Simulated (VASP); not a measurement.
Here is a VASP 6.6.1 calculation.

File INCAR:

```
ALGO = Normal
EDIFF = 1E-6
ENCUT = 520
GGA = PE
ISIF = 2
ISMEAR = 0
LASPH = True
LCHARG = False
LREAL = Auto
LWAVE = False
NBANDS = 69
NELM = 80
PREC = Accurate
SIGMA = 0.02
```

The input KPOINTS:

```
k-points
0
Gamma
  3 3 1
```

File POSCAR:

```
BH11C20
1.0
    5.0487420000      0.0000000000      0.0000000000
    0.0000000000      5.0487420000      0.0000000000
    0.0000000000      0.0000000000     15.1647000000
H C B
11 20 1
Direct
    0.4277867635      0.0000000000      0.0659426167
    0.0722132365      0.0000000000      0.0659426167
    0.9277869616      0.0000000000      0.0659426167
    0.5722132365      0.0000000000      0.0659426167
    0.4277867635      0.5000000000      0.0659426167
    0.0722132365      0.5000000000      0.0659426167
    0.9277869616      0.5000000000      0.0659426167
    0.5722132365      0.5000000000      0.0659426167
    0.8183713884      0.5377149397      0.4115671922
    0.9646363391      0.8312797525      0.4620283949
    0.5557425988      0.7876409609      0.4642615416
    0.2500000990      0.0000000000      0.1077963956
    0.7500000990      0.0000000000      0.1077963956
    0.2500000990      0.5000000000      0.1077963956
    0.7500000990      0.5000000000      0.1077963956
    0.2500000990      0.2500000990      0.1666501810
    0.7500000990      0.2500000990      0.1666501810
    0.2500000990      0.7500000990      0.1666501810
    0.7500000990      0.7500000990      0.1666501810
   -0.0045791605      0.2490036132      0.2209147560
    0.5076080338      0.2512340698      0.2218978285
    0.0027632626      0.7494159931      0.2303130296
    0.4999764298      0.7505523158      0.2310722269
   -0.0011692021      0.0145351060      0.2864403516
    0.5044801259      0.0162454330      0.2866888234
    0.0015391953      0.4819727370      0.2861014066
    0.5073679740      0.4857542730      0.2891665513
    0.2514790813      0.1119344185      0.3306615363
    0.7517349867      0.0567755294      0.3438360798
    0.2527722748      0.3870368104      0.3317885616
    0.7614728580      0.4317766683      0.3442370110
    0.7522133236      0.8654322205      0.4277736454
```

Potentials or basis: VASP PAW PBE potentials, release 64 (H, C, B).

Command:

```console
$ cat potpaw_PBE.64/H/POTCAR potpaw_PBE.64/C/POTCAR potpaw_PBE.64/B/POTCAR > POTCAR
$ mpirun -np 1 vasp_std > vasp.out
```

(1) Predict the largest force.

(2) Predict the band gap on the k mesh.

Results:

(1) 8.864 eV/Å.

(2) 1.13 eV.

Caveat: there is no dipole correction, which matters where the two faces differ.

Run time: the PBE single point behind this (32 atoms in its input) took 3.2 min of wall time on one MPI rank of Intel Xeon 6975P-C (Granite Rapids). The host was shared, so the time is rough.
